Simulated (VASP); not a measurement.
AlFe2: single point with PBEsol

Crystal: AlFe2.

```
Al Fe
1.0
     0.00000    3.35132    3.35132
     3.35132    0.00000    3.35132
     3.35132    3.35132    0.00000
Al Fe
2 4
Direct
  0.25000 0.25000 0.25000
  0.00000 0.00000 0.00000
  0.62500 0.12500 0.62500
  0.62500 0.62500 0.12500
  0.12500 0.62500 0.62500
  0.62500 0.62500 0.62500
```

| Property | Result |
| --- | --- |
| Program | VASP 6.6.1 |
| Task | single point |
| Functional | PBEsol |
| Potentials or basis | VASP PAW PBE potentials, release 64 (Al, Fe) |
| Cutoff | 520 eV |
| k mesh | 10 × 10 × 10 |
| Occupations | gaussian, width 0.1 eV |
| Spin | collinear spin |
| Starting moments | [-0.13, -0.13, 1.5, 1.5, 1.5, 1.5] μB |
| Fixed moment | 5 μB |

```yaml
Pressure: -11.8 GPa
Net_moment: 5.00 μB per cell
Site_moments: Al -0.06; Fe +1.34 μB
Valence_electrons_inside_the_program's_atomic_spheres: Al 0.71; Fe 7.42
```

It took 120 s on 1 thread of Intel(R) Xeon(R) 6975P-C (Granite Rapids), on a shared host, peak memory 0.33 GiB.

Caveat: the cell stands under tension; the PAW data sets were made with another functional, which shifts forces and pressure a little; the total moment is fixed, so each spin has its own Fermi level and the state may be an excited one.
